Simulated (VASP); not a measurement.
# WS2 in VASP: single point with PBEsol+D4

Aim: the single point of WS2 with PBEsol+D4.

Program: VASP 6.6.1. These are calculated values, not measurements. Logs are shortened: lines on timing, memory, paths and dates and some standing lists are left out, and cuts for length are marked.

### 1 The cell of the first run

The cell holds a slab with vacuum, 9 atoms: a = 5.423 Å, b = 5.423 Å, c = 24.442 Å, α = 90.00°, β = 90.00°, γ = 120.00°.

### 2 Single point, PBEsol+D4

Contents of INCAR:

```
PREC = Accurate ; ENCUT = 400
EDIFF = 1E-6 ; ISMEAR = 0
SIGMA = 0.04 ; LREAL = F
LASPH = T ; NELM = 120
ALGO = Normal ; ISIF = 2
LWAVE = F ; LCHARG = F
LDIPOL = T ; IDIPOL = 3
DIPOL = 0.5 0.5 0.620 ; GGA = PS
IVDW = 13 ; NBANDS = 49
GGA_COMPAT = F ; NELMDL = -8
```

Contents of KPOINTS:

```
Automatic mesh
0
Gamma
  9 9 1
```

Contents of POSCAR:

```
WS2
1.0
    0.0000000285      5.4225970020      0.0000000000
   -4.6961067724     -2.7112984763      0.0000000000
    0.0000000000      0.0000000000     24.4420952091
S W
6 3
Direct
    0.3276599907      0.8329064501      0.5549480827
    0.0052464594      0.1723400093      0.5549480827
    0.6670935499      0.4947535406      0.5549480827
    0.3323686112      0.8334550894      0.6844402126
    0.0010864782      0.1676313888      0.6844402126
    0.6665449106      0.4989135218      0.6844402126
    0.6664593600      0.1655286790      0.6202652693
    0.3344713210      0.5009306810      0.6202652693
   -0.0009306810      0.8335406400      0.6202652693
```

Potentials or basis: VASP PAW PBE potentials, release 64 (S, W_sv).

Launch:

```bash
cat potpaw_PBE.64/S/POTCAR potpaw_PBE.64/W_sv/POTCAR > POTCAR
mpirun -np 1 vasp_std > vasp.out
```

OUTCAR:

```text
PREC = Accurate
   ENCUT = 400
   EDIFF = 1E-6
   ISMEAR = 0
   LREAL = F
   LASPH = T
   NELM = 120
   ISIF = 2
   GGA = PS
   IVDW = 13
   NELMDL = -8

 ion  position               nearest neighbor table
   1  0.328  0.833  0.555-   9 2.39   8 2.42   7 2.42
   2  0.005  0.172  0.555-   8 2.39   7 2.42   9 2.42
   3  0.667  0.495  0.555-   7 2.39   9 2.42   8 2.42
   4  0.332  0.833  0.684-   7 2.39   9 2.39   8 2.39
   5  0.001  0.168  0.684-   9 2.39   8 2.39   7 2.39
   6  0.667  0.499  0.684-   8 2.39   7 2.39   9 2.39
   7  0.666  0.166  0.620-   4 2.39   6 2.39   3 2.39   5 2.39   2 2.42   1 2.42   8 3.12   9 3.12
                             8 3.13   9 3.13   9 3.14   8 3.14
   8  0.334  0.501  0.620-   6 2.39   5 2.39   2 2.39   4 2.39   1 2.42   3 2.42   7 3.12   9 3.12
                             9 3.13   7 3.13   9 3.14   7 3.14
   9  0.999  0.834  0.620-   5 2.39   4 2.39   1 2.39   6 2.39   3 2.42   2 2.42   7 3.12   8 3.12
                             8 3.13   7 3.13   7 3.14   8 3.14

  LATTYP: Found a hexagonal cell.
 ALAT       =     5.4225970020
 C/A-ratio  =     4.5074519091

  Lattice vectors:

 A1 = (   0.0000000285,   5.4225970020,   0.0000000000)
 A2 = (  -4.6961067724,  -2.7112984763,   0.0000000000)
 A3 = (   0.0000000000,   0.0000000000,  24.4420952091)

Analysis of symmetry for initial positions (statically):
=====================================================================
 Subroutine PRICEL returns:
 Original cell was already a primitive cell.

 Routine SETGRP: Setting up the symmetry group for a
 hexagonal supercell.

 Subroutine GETGRP returns: Found  3 space group operations
 (whereof  1 operations were pure point group operations)
 out of a pool of 24 trial point group operations.

The static configuration has the point symmetry C_1 .
 The point group associated with its full space group is C_3 .

Analysis of symmetry for dynamics (positions and initial velocities):
=====================================================================
 Subroutine PRICEL returns:
 Original cell was already a primitive cell.

 Routine SETGRP: Setting up the symmetry group for a
 hexagonal supercell.

 Subroutine GETGRP returns: Found  3 space group operations
 (whereof  1 operations were pure point group operations)
 out of a pool of 24 trial point group operations.

The dynamic configuration has the point symmetry C_1 .
 The point group associated with its full space group is C_3 .

 Subroutine INISYM returns: Found  3 space group operations
 (whereof  1 operations are pure point group operations),
 and found     1 'primitive' translations

----------------------------------------------------------------------------------------

                                     Primitive cell

  volume of cell :     622.4203

  direct lattice vectors                    reciprocal lattice vectors
     0.000000029  5.422597002  0.000000000    -0.106471173  0.184413484  0.000000000
    -4.696106772 -2.711298476  0.000000000    -0.212942348  0.000000001  0.000000000
     0.000000000  0.000000000 24.442095209     0.000000000  0.000000000  0.040913023

  length of vectors
     5.422597002  5.422597002 24.442095209     0.212942348  0.212942348  0.040913023

  position of ions in fractional coordinates (direct lattice)
     0.327659991  0.832906450  0.554948083
     0.005246459  0.172340009  0.554948083
     0.667093550  0.494753541  0.554948083
     0.332368611  0.833455089  0.684440213
     0.001086478  0.167631389  0.684440213
     0.666544911  0.498913522  0.684440213
     0.666459360  0.165528679  0.620265269
     0.334471321  0.500930681  0.620265269
     0.999069319  0.833540640  0.620265269

  ion indices of the primitive-cell ions
   primitive index   ion index
                 1           1
                 2           2
                 3           3
                 4           4
                 5           5
                 6           6
                 7           7
                 8           8
                 9           9

----------------------------------------------------------------------------------------

 KPOINTS: Automatic mesh

Automatic generation of k-mesh.
 Grid dimensions read from file:
 generate k-points for:    9    9    1

 Generating k-lattice:

  Cartesian coordinates                     Fractional coordinates (reciprocal lattice)
    -0.011830130  0.020490387  0.000000000     0.111111111  0.000000000  0.000000000
    -0.023660261  0.000000000  0.000000000     0.000000000  0.111111111  0.000000000
     0.000000000  0.000000000  0.040913023     0.000000000  0.000000000  1.000000000

  Length of vectors
     0.023660261  0.023660261  0.040913023

  Shift w.r.t. Gamma in fractional coordinates (k-lattice)
     0.000000000  0.000000000  0.000000000

 Subroutine IBZKPT returns following result:
 ===========================================

 Found     15 irreducible k-points:

 Following reciprocal coordinates:
            Coordinates               Weight
  0.000000  0.000000  0.000000      1.000000
  0.111111  0.000000  0.000000      6.000000
  0.222222  0.000000  0.000000      6.000000
  0.333333  0.000000  0.000000      6.000000
  0.444444  0.000000  0.000000      6.000000
  0.111111  0.111111  0.000000      6.000000
  0.222222  0.111111  0.000000      6.000000
 -0.222222  0.333333  0.000000      6.000000
  0.333333  0.111111  0.000000      6.000000
 -0.333333  0.444444  0.000000      6.000000
  0.444444  0.111111  0.000000      6.000000
  0.222222  0.222222  0.000000      6.000000
  0.333333  0.222222  0.000000      6.000000
 -0.333333 -0.444444  0.000000      6.000000
  0.333333  0.333333  0.000000      2.000000
   k-points           NKPTS =     15   k-points in BZ     NKDIM =     15   number of bands    NBANDS=     49
   number of dos      NEDOS =    301   number of ions     NIONS =      9
   total plane-waves  NPLWV = 207360
   dimension x,y,z NGX =    36 NGY =   36 NGZ =  160
   dimension x,y,z NGXF=    72 NGYF=   72 NGZF=  320
   ions per type =               6   3
   NGX,Y,Z   is equivalent  to a cutoff of  11.04, 11.04, 10.88 a.u.
   NGXF,Y,Z  is equivalent  to a cutoff of  22.07, 22.07, 21.77 a.u.
 SYSTEM =  unknown system
   PREC   = accura    normal or accurate (medium, high low for compatibility)
   ISTART =      0    job   : 0-new  1-cont  2-samecut
   ICHARG =      2    charge: 1-file 2-atom 10-const
   ISPIN  =      1    spin polarized calculation?
   LNONCOLLINEAR =      F non collinear calculations
   LSORBIT =      F    spin-orbit coupling
   LASPH  =      T    aspherical Exc in radial PAW
   ENCUT  =  400.0 eV  29.40 Ry    5.42 a.u.   8.84  8.84 39.86*2*pi/ulx,y,z
   NELM   =    120;   NELMIN=  2; NELMDL= -8     # of ELM steps
   EDIFF  = 0.1E-05   stopping-criterion for ELM
   LREAL  =      F    real-space projection
   EDIFFG = 0.1E-04   stopping-criterion for IOM
   NSW    =      0    number of steps for IOM
   IBRION =     -1    ionic relax: 0-MD 1-quasi-New 2-CG
   NFREE  =      0    steps in history (QN), initial steepest desc. (CG)
   ISIF   =      2    stress and relaxation
   ISYM   =      2    0-nonsym 1-usesym 2-fastsym
   POTIM  = 0.5000    time-step for ionic-motion
   TEBEG  =    0.0;   TEEND  =   0.0 temperature during run
   PSTRESS=    0.0 pullay stress
   NELECT =      78.0000    total number of electrons
   NUPDOWN=      -1.0000    fix difference up-down
   EMIN   =  10.00;   EMAX   =-10.00  energy-range for DOS
   EFERMI =   0.00;   METHOD = LEGACY
   ISMEAR =     0;   SIGMA  =   0.04  broadening in eV -4-tet -1-fermi 0-gaus
   EFERMI_NEDOS =   21; number of points for ismear=-14 and -15
   IALGO  =     38    algorithm
   IMIX   =      4    mixing-type and parameters
     AMIX     =   0.40;   BMIX     =  1.00
     AMIX_MAG =   1.60;   BMIX_MAG =  1.00
  volume/ion in A,a.u.               =      69.16       466.70
  Fermi-wavevector in a.u.,A,eV,Ry     =   0.819241  1.548141  9.131634  0.671156
  Thomas-Fermi vector in A             =   1.930011
   LORBIT       =      0    0 simple, 1 ext, 2 COOP (PROOUT), +10 PAW based schemes
   GGA     = PS    functional components
   LHFCALC =     F    Hartree Fock is set to
   AEXX    =    0.0000 exact exchange contribution
   IVDW    =    13    specifies the selected vdW correction
   LEPSILON=     F    determine dielectric tensor
   LRPA    =     F    only Hartree local field effects (RPA)
 non-spin polarized calculation
 Gauss-broadening in eV      SIGMA  =   0.04
  energy-cutoff  :      400.00
  volume of cell :      622.42
 maximum number of plane-waves:     11337
   NGX = 17   NGY = 17   NGZ = 79

 dipolmoment           0.000000      0.000000     -0.000054 electrons x Angstroem

 number of electron      78.0000023 magnetization

 dipolmoment           0.000000      0.000000      0.002171 electrons x Angstroem

 Free energy of the ion-electron system (eV)
  ---------------------------------------------------
  ext. energy  EPLUGINS =         0.00000000
  ---------------------------------------------------
  free energy    TOTEN  =       -75.70479643 eV

  energy without entropy =      -75.70479643  energy(sigma->0) =      -75.70479643

 E-fermi :  -2.2004     XC(G=0):  -3.2291

 val. band max:       -2.4589827725   @ k =   0.0000   0.0000   0.0000
 cond. band min:      -0.5393490871   @ k =   0.4444   0.0000   0.0000
 fundamental gap:      1.9196336854
 Fermi energy:        -2.2003687308

 k-point     1 :       0.0000    0.0000    0.0000
  band No.  band energies     occupation
      1     -76.3914      2.00000
      2     -76.3673      2.00000
      3     -76.3673      2.00000
      4     -40.7559      2.00000
      5     -40.7559      2.00000
      6     -40.7198      2.00000
[... 41 lines left out ...]
     48       1.6533      0.00000
     49       1.6533      0.00000
[... 726 lines left out ...]
     48       1.2669      0.00000
     49       2.1171      0.00000

------------------------ aborting loop because EDIFF is reached ----------------------------------------

 vacuum level on the upper side and lower side of the slab       (xc-potential included)        -0.000        -0.015

  DFT-D4 for vdW energy calculation

  Edisp (eV):   -1.57336

  FORCE on cell =-STRESS in cart. coord.  units (eV):
  Direction    XX          YY          ZZ          XY          YZ          ZX
  --------------------------------------------------------------------------------------
  -------------------------------------------------------------------------------------
  Total      -0.70474    -0.70474    -2.18328    -0.00000     0.00000    -0.00000
  in kB      -1.81407    -1.81407    -5.62000    -0.00000     0.00000    -0.00000
  external pressure =       -3.08 kB  Pullay stress =        0.00 kB

 VOLUME and BASIS-vectors are now :
 -----------------------------------------------------------------------------
  energy-cutoff  :      400.00
  volume of cell :      622.42
      direct lattice vectors                 reciprocal lattice vectors
     0.000000029  5.422597002  0.000000000    -0.106471173  0.184413484  0.000000000
    -4.696106772 -2.711298476  0.000000000    -0.212942348  0.000000001  0.000000000
     0.000000000  0.000000000 24.442095209     0.000000000  0.000000000  0.040913023

 POSITION                                       TOTAL-FORCE (eV/Angst)
 -----------------------------------------------------------------------------------
     -3.91142     -0.48149     13.56409        -0.021216      0.358377      0.447684
     -0.80933     -0.43882     13.56409         0.320971     -0.160815      0.447684
     -2.32342      2.27595     13.56409        -0.299755     -0.197561      0.447684
     -3.91399     -0.45744     16.72915         0.016959      0.017616      0.007601
     -0.78721     -0.44861     16.72915         0.006776     -0.023495      0.007601
     -2.34295      2.26170     16.72915        -0.023735      0.005879      0.007601
     -0.77734      3.16514     15.16058         0.038646      0.050805     -0.455285
     -2.35242      0.45553     15.16058        -0.063322      0.008066     -0.455285
     -3.91440      3.15757     15.16058         0.024676     -0.058871     -0.455285
 -----------------------------------------------------------------------------------
    total drift:                                0.000002     -0.000001      0.000411

  FREE ENERGIE OF THE ION-ELECTRON SYSTEM (eV)
  ---------------------------------------------------
  free  energy   TOTEN  =       -77.2781571704 eV

  energy  without entropy=      -77.2781571704  energy(sigma->0) =      -77.27815717

 vacuum level on the upper side and lower side of the slab         3.184         3.169
```

It took 11 min on 1 thread of Intel Xeon Platinum 8259CL at 2.50GHz (Skylake/Cascade Lake), shared host; peak memory 0.58 GiB.

What came out:

| Property | Result |
| --- | --- |
| Free energy | -77.2782 eV |
| Largest force | 0.574 eV/Å |
| Band gap on the k mesh | 1.92 eV |
| Dispersion energy per atom | -0.175 eV |

Forces on the atoms (eV/Å):
```
S   -0.021  0.358  0.448
S    0.321 -0.161  0.448
S   -0.300 -0.198  0.448
S    0.017  0.018  0.008
S    0.007 -0.023  0.008
S   -0.024  0.006  0.008
W    0.039  0.051 -0.455
W   -0.063  0.008 -0.455
W    0.025 -0.059 -0.455
```

Levels at points of the mesh, in eV from the valence-band top:
| k point | band 36 | band 37 | band 38 | band 39 | band 40 | band 41 | band 42 | band 43 |
| --- | --- | --- | --- | --- | --- | --- | --- | --- |
| (0.00, 0.00, 0.00) | -1.50 | -0.27 | -0.05 | 0.00 | 2.01 | 2.01 | 2.98 | 2.98 |

Caveat: the PAW data sets were made with another functional, which shifts forces and pressure a little; spin-orbit coupling is left out, which moves the levels of the heavy elements.
